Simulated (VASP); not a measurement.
A run of VASP 6.6.1:

File INCAR:

```
SYSTEM = Zr3Al4Zn6
PREC = Accurate ; ENCUT = 500
EDIFF = 1E-6 ; ISMEAR = -1
SIGMA = 0.1 ; LREAL = .False.
LASPH = .True. ; NELM = 120
ALGO = Normal ; ISIF = 2
LWAVE = .False. ; LCHARG = .True.
GGA = PS ; LELF = .True.
LVHAR = .True. ; NBANDS = 72
GGA_COMPAT = .False.
```

The input KPOINTS:

```
Automatic mesh
0
Gamma
  6 6 1
  0 0.5 0
```

Contents of POSCAR:

```
Zr3Al4Zn6
1.0
    1.9128780000      3.1333260000     -0.1007260000
   -1.8230980000      3.0814920000     -0.1305770000
    0.1169440000     -2.7286730000     18.3518190000
Zn Al Zr
6 4 3
Direct
    0.9333900000      0.0295950000      0.0000770000
    0.4324520000      0.3884260000      0.1606510000
    0.2268810000      0.2127350000      0.6577270000
    0.5814870000      0.6206380000      0.8350100000
    0.4776150000      0.5049790000      0.4933410000
    0.1447780000      0.1216160000      0.3417620000
    0.5387670000      0.5407430000      0.6051660000
    0.4405690000      0.4500230000      0.3495420000
    0.1073180000      0.0369010000      0.2235000000
    0.1060170000      0.1511110000      0.4587460000
    0.9566910000      0.9293950000      0.7480880000
    0.3186890000      0.3117220000      0.9101800000
    0.7065150000      0.7098620000      0.0814600000
```

Potentials or basis: VASP PAW PBE potentials, release 64 (Zn, Al, Zr_sv).

Launch:

```console
$ cat potpaw_PBE.64/Zn/POTCAR potpaw_PBE.64/Al/POTCAR potpaw_PBE.64/Zr_sv/POTCAR > POTCAR
$ mpirun -np 1 vasp_std > vasp.out
```

Hardware: 1 thread of Intel Xeon 8481C, with other jobs on the host.

**Question.** How long does it take, and how much memory?

**Answer.** Run time: 7.7 min on 1 thread of Intel Xeon 8481C, with other jobs on the host, peak memory 0.43 GiB. Counts: scf iterations 20, k points 18.
